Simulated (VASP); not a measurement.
# Si2Ge3 (P6/mmm) in VASP: single point with PBE

Aim: the single point of Si2Ge3 with PBE.

Everything below comes from runs of VASP 6.6.1. Logs are shortened: lines on timing, memory, paths and dates and some standing lists are left out, and cuts for length are marked.

**1. The cell of the first run**

Symmetry: P6/mmm, No. 191, hexagonal system. Conventional cell: a = 5.489 Å, b = 5.489 Å, c = 4.593 Å, α = 90.00°, β = 90.00°, γ = 120.00°. Within 3.0 Å of Si (site symmetry 6/mmm) lie 2 Si at 2.30 Å and 6 Ge at 2.74 Å. Within 3.0 Å of Si (site symmetry 6/mmm) lie 2 Si at 2.30 Å. Ge (site symmetry mmm) has 6 Si at 2.74 to 3.58 Å and 4 Ge at 2.74 Å within 3.6 Å.

The cell was generated, and may not be a known phase.

**2. Single point, PBE**

The input, INCAR:

```
  ALGO = Normal
  EDIFF = 1E-6
  ENCUT = 500
  GGA = PE
  GGA_COMPAT = F
  ISIF = 2
  ISMEAR = 0
  LASPH = T
  LCHARG = F
  LREAL = F
  LWAVE = F
  NBANDS = 33
  NELM = 120
  PREC = Accurate
  SIGMA = 0.2
```

The input, KPOINTS:

```
k-points
0
Gamma
  4 4 4
```

The input, POSCAR:

```
Si2Ge3
1.0
    5.4891827733     -0.0000000031      0.0000000000
   -2.7445913840      4.7537717293      0.0000000000
    0.0000000000      0.0000000000      4.5926383759
Si Ge
2 3
Direct
    0.0000000000      0.0000000000      0.0000000000
    0.0000000000      0.0000000000      0.5000000000
    0.5000000000      0.0000000000      0.0000000000
    0.0000000000      0.5000000000      0.0000000000
    0.5000000000      0.5000000000      0.0000000000
```

Potentials or basis: VASP PAW PBE potentials, release 64 (Si, Ge_d).

Launch:

```console
> cat potpaw_PBE.64/Si/POTCAR potpaw_PBE.64/Ge_d/POTCAR > POTCAR
> mpirun -np 1 vasp_std > vasp.out
```

OUTCAR:

```text
EDIFF = 1E-6
   ENCUT = 500
   GGA = PE
   ISIF = 2
   ISMEAR = 0
   LASPH = T
   LREAL = F
   NELM = 120
   PREC = Accurate

 ion  position               nearest neighbor table
   1  0.000  0.000  0.000-   2 2.30   2 2.30   3 2.74   3 2.74   5 2.74   5 2.74   4 2.74   4 2.74

   2  0.000  0.000  0.500-   1 2.30   1 2.30
   3  0.500  0.000  0.000-   1 2.74   1 2.74   4 2.74   4 2.74   5 2.74   5 2.74
   4  0.000  0.500  0.000-   5 2.74   5 2.74   3 2.74   3 2.74   1 2.74   1 2.74
   5  0.500  0.500  0.000-   4 2.74   4 2.74   1 2.74   1 2.74   3 2.74   3 2.74

  LATTYP: Found a hexagonal cell.
 ALAT       =     5.4891827733
 C/A-ratio  =     0.8366706968

  Lattice vectors:

 A1 = (   5.4891827733,  -0.0000000031,   0.0000000000)
 A2 = (  -2.7445913840,   4.7537717293,   0.0000000000)
 A3 = (   0.0000000000,   0.0000000000,   4.5926383759)

Analysis of symmetry for initial positions (statically):
=====================================================================
 Subroutine PRICEL returns:
 Original cell was already a primitive cell.

 Routine SETGRP: Setting up the symmetry group for a
 hexagonal supercell.

 Subroutine GETGRP returns: Found 24 space group operations
 (whereof 24 operations were pure point group operations)
 out of a pool of 24 trial point group operations.

The static configuration has the point symmetry D_6h.

Analysis of symmetry for dynamics (positions and initial velocities):
=====================================================================
 Subroutine PRICEL returns:
 Original cell was already a primitive cell.

 Routine SETGRP: Setting up the symmetry group for a
 hexagonal supercell.

 Subroutine GETGRP returns: Found 24 space group operations
 (whereof 24 operations were pure point group operations)
 out of a pool of 24 trial point group operations.

The dynamic configuration has the point symmetry D_6h.

 Subroutine INISYM returns: Found 24 space group operations
 (whereof 24 operations are pure point group operations),
 and found     1 'primitive' translations

----------------------------------------------------------------------------------------

                                     Primitive cell

  volume of cell :     119.8418

  direct lattice vectors                    reciprocal lattice vectors
[... 78 lines left out ...]
   ENCUT  =  500.0 eV  36.75 Ry    6.06 a.u.  10.01 10.01  8.37*2*pi/ulx,y,z
   NELM   =    120;   NELMIN=  2; NELMDL= -5     # of ELM steps
   EDIFF  = 0.1E-05   stopping-criterion for ELM
   LREAL  =      F    real-space projection
   EDIFFG = 0.1E-04   stopping-criterion for IOM
   NSW    =      0    number of steps for IOM
   IBRION =     -1    ionic relax: 0-MD 1-quasi-New 2-CG
   NFREE  =      0    steps in history (QN), initial steepest desc. (CG)
   ISIF   =      2    stress and relaxation
   ISYM   =      2    0-nonsym 1-usesym 2-fastsym
   POTIM  = 0.5000    time-step for ionic-motion
   TEBEG  =    0.0;   TEEND  =   0.0 temperature during run
   PSTRESS=    0.0 pullay stress
   NELECT =      50.0000    total number of electrons
   NUPDOWN=      -1.0000    fix difference up-down
   EMIN   =  10.00;   EMAX   =-10.00  energy-range for DOS
   EFERMI =   0.00;   METHOD = LEGACY
   ISMEAR =     0;   SIGMA  =   0.20  broadening in eV -4-tet -1-fermi 0-gaus
   EFERMI_NEDOS =   21; number of points for ismear=-14 and -15
   IALGO  =     38    algorithm
   IMIX   =      4    mixing-type and parameters
     AMIX     =   0.40;   BMIX     =  1.00
     AMIX_MAG =   1.60;   BMIX_MAG =  1.00
  volume/ion in A,a.u.               =      23.97       161.75
  Fermi-wavevector in a.u.,A,eV,Ry     =   1.223288  2.311679 20.360217  1.496434
  Thomas-Fermi vector in A             =   2.358404
   LORBIT       =      0    0 simple, 1 ext, 2 COOP (PROOUT), +10 PAW based schemes
   GGA     = PE    functional components
   LHFCALC =     F    Hartree Fock is set to
   AEXX    =    0.0000 exact exchange contribution
   IVDW    =     0    specifies the selected vdW correction
   LEPSILON=     F    determine dielectric tensor
   LRPA    =     F    only Hartree local field effects (RPA)
 non-spin polarized calculation
 Gauss-broadening in eV      SIGMA  =   0.20
  energy-cutoff  :      500.00
  volume of cell :      119.84
 maximum number of plane-waves:      3066
   NGX = 21   NGY = 21   NGZ = 17

 number of electron      49.9999933 magnetization

 Free energy of the ion-electron system (eV)
  ---------------------------------------------------
  ext. energy  EPLUGINS =         0.00000000
  ---------------------------------------------------
  free energy    TOTEN  =       -20.13253292 eV

  energy without entropy =      -20.05393337  energy(sigma->0) =      -20.09323314

 E-fermi :   4.4213     XC(G=0):  -9.3898

 val. band max:        4.3300649660   @ k =   0.0000   0.0000   0.2500
 cond. band min:       4.4637959070   @ k =   0.2500  -0.0000   0.2500
 fundamental gap:      0.1337309410
 Fermi energy:         4.4212999245

 k-point     1 :       0.0000    0.0000    0.0000
  band No.  band energies     occupation
      1     -20.5399      2.00000
      2     -20.5089      2.00000
      3     -20.5089      2.00000
      4     -20.4629      2.00000
      5     -20.4430      2.00000
      6     -20.4238      2.00000
[... 421 lines left out ...]
     32       8.5043      0.00000
     33       8.9255      0.00000

------------------------ aborting loop because EDIFF is reached ----------------------------------------

  FORCE on cell =-STRESS in cart. coord.  units (eV):
  Direction    XX          YY          ZZ          XY          YZ          ZX
  --------------------------------------------------------------------------------------
  -------------------------------------------------------------------------------------
  Total        0.0160097      0.0160097      0.3374905     -0.0000000      0.0000000     -0.0000000
  in kB        0.2140355      0.2140355      4.5119452     -0.0000000      0.0000000     -0.0000000
  external PRESSURE =       1.6466721 kB  Pullay stress =       0.0000000 kB

 VOLUME and BASIS-vectors are now :
 -----------------------------------------------------------------------------
  energy-cutoff  :      500.00
  volume of cell :      119.84
      direct lattice vectors                 reciprocal lattice vectors
     5.489182773 -0.000000003  0.000000000     0.182176481  0.105179640  0.000000000
    -2.744591384  4.753771729  0.000000000     0.000000000  0.210359280  0.000000000
     0.000000000  0.000000000  4.592638376     0.000000000  0.000000000  0.217739765

 POSITION                                       TOTAL-FORCE (eV/Angst)
 -----------------------------------------------------------------------------------
      0.00000      0.00000      0.00000        -0.000000      0.000000      0.000000
      0.00000      0.00000      2.29632        -0.000000      0.000000      0.000000
      2.74459     -0.00000      0.00000        -0.000000      0.000000      0.000000
     -1.37230      2.37689      0.00000        -0.000000      0.000000      0.000000
      1.37230      2.37689      0.00000         0.000000      0.000000      0.000000
 -----------------------------------------------------------------------------------
    total drift:                               -0.000000      0.000000     -0.000000

  FREE ENERGIE OF THE ION-ELECTRON SYSTEM (eV)
  ---------------------------------------------------
  free  energy   TOTEN  =       -20.1325329158 eV

  energy  without entropy=      -20.0539333663  energy(sigma->0) =      -20.09323314
```

OSZICAR:

```text
N       E                     dE             d eps       ncg     rms          rms(c)
DAV:   1     0.417516149878E+03    0.41752E+03   -0.24057E+04   920   0.321E+03
DAV:   2     0.520441532573E+02   -0.36547E+03   -0.35119E+03   792   0.732E+02
DAV:   3    -0.169937084786E+02   -0.69038E+02   -0.67828E+02   974   0.186E+02
DAV:   4    -0.205480097798E+02   -0.35543E+01   -0.35379E+01   880   0.478E+01
DAV:   5    -0.206374327770E+02   -0.89423E-01   -0.89319E-01   983   0.831E+00    0.482E+00
DAV:   6    -0.201876970064E+02    0.44974E+00   -0.94399E-01   994   0.511E+00    0.249E+00
DAV:   7    -0.201461437240E+02    0.41553E-01   -0.18626E-01   959   0.193E+00    0.131E+00
DAV:   8    -0.201327779108E+02    0.13366E-01   -0.23464E-02   980   0.804E-01    0.284E-01
DAV:   9    -0.201324313248E+02    0.34659E-03   -0.35329E-03   935   0.347E-01    0.117E-01
DAV:  10    -0.201325121301E+02   -0.80805E-04   -0.21927E-04   981   0.126E-01    0.398E-02
DAV:  11    -0.201325293207E+02   -0.17191E-04   -0.48646E-05   950   0.391E-02    0.741E-03
DAV:  12    -0.201325320450E+02   -0.27243E-05   -0.92804E-06   839   0.204E-02    0.389E-03
DAV:  13    -0.201325329158E+02   -0.87076E-06   -0.30060E-06   749   0.766E-03
   1 F= -.20132533E+02 E0= -.20093233E+02  d E =-.785995E-01
```

Run time: 34 s. Hardware: 1 thread of Intel Xeon 8481C, shared host; peak memory 0.23 GiB.

Results:

- Free energy: -20.1325 eV
- Pressure: 0.2 GPa
- Band gap on the k mesh: zero (bands 25 and 26 overlap by 0.79 eV)

Stress tensor (GPa, compression positive):
```
0.02 0.00 0.00
0.00 0.02 0.00
0.00 0.00 0.45
```

Levels at points of the mesh, in eV from the Fermi level:
```csv
k point,band 21,band 22,band 23,band 24,band 25,band 26,band 27,band 28,band 29,band 30
"(0.00, 0.00, 0.00)",-5.22,-4.68,-4.67,-2.76,-0.12,1.79,1.79,2.60,2.60,4.36
"(0.50, 0.00, 0.00)",-3.80,-1.61,-0.94,-0.86,-0.68,0.10,1.09,1.46,1.74,1.89
"(0.00, 0.00, 0.50)",-4.81,-4.81,-4.55,-1.83,-0.57,-0.57,1.08,1.08,3.76,3.81
"(0.50, 0.00, 0.50)",-3.30,-1.38,-1.38,-1.08,-0.57,0.23,0.32,2.14,2.72,2.73
```

Caveat: semilocal functionals underestimate gaps, and a narrow one can read as zero.

The gap in the log of VASP goes by the Fermi energy; the results here count the filled bands.